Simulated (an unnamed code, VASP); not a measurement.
**One calculation of SnSe, two programs**

```xyz
8
Lattice="11.8120 0.0000 0.0000 0.0000 4.2080 0.0000 0.0000 0.0000 4.5586" Properties=species:S:1:pos:R:3 pbc="T T T"
Sn    7.3349    3.0172    1.6606
Sn   10.3915    0.9435    3.9634
Sn    4.4770    1.1907    2.8980
Sn    1.4205    3.2645    0.5953
Se    1.7009    1.2181    2.4678
Se    7.6099    0.8581    4.3399
Se    4.2020    3.3498    0.2187
Se   10.1111    2.9898    2.0908
```

Alike in both runs: task single point; functional PBE; k mesh 1 × 2 × 2; occupations fermi-dirac, width 0.01 eV; no spin polarisation.

|  | VASP | unnamed code |
| --- | --- | --- |
| version | VASP 6.6.1 | unnamed code |
| potentials or method | VASP PAW PBE potentials, release 64 (Sn_d, Se) | plane-wave PAW DFT |
| plane-wave cutoff (eV) | 500 | 420 |
| valence electrons in the cell | 80 | 120 |

```csv
,VASP,unnamed code,unnamed code less VASP
gap on the k mesh at the Fermi level (eV),1.02,1.02,+0.006
rms of the force components (eV/Å),0.404,0.408,+0.0048
```

Atom by atom the forces differ by 0.005 eV/Å (rms over components). With one functional, cell and mesh, what is left measures potentials, basis and numerics. VASP's potentials hold 80 valence electrons a cell and the unnamed code's 120, so a difference there can come from the potentials and not from the codes.

The k mesh is coarse, so the values compare programs but aren't converged.

Cost of the runs:

|  | VASP | unnamed code |
| --- | --- | --- |
| wall time | not given | 2.3 s |
| run on | 1 core | 2 threads |
| processor | Intel Xeon 8259CL | AMD EPYC 7R13 (Zen 3) |
| launch command | `mpirun -np 1 vasp_std > vasp.out` | `dft run input.yaml --threads 2 --pin off --max-ram 20725MiB --backend cpu --events-out ev --progress --plain --runs-dir out` |

Each run was timed once on a shared host, so it is rough. A run may also have computed things that aren't shown. The unnamed code was a development build.
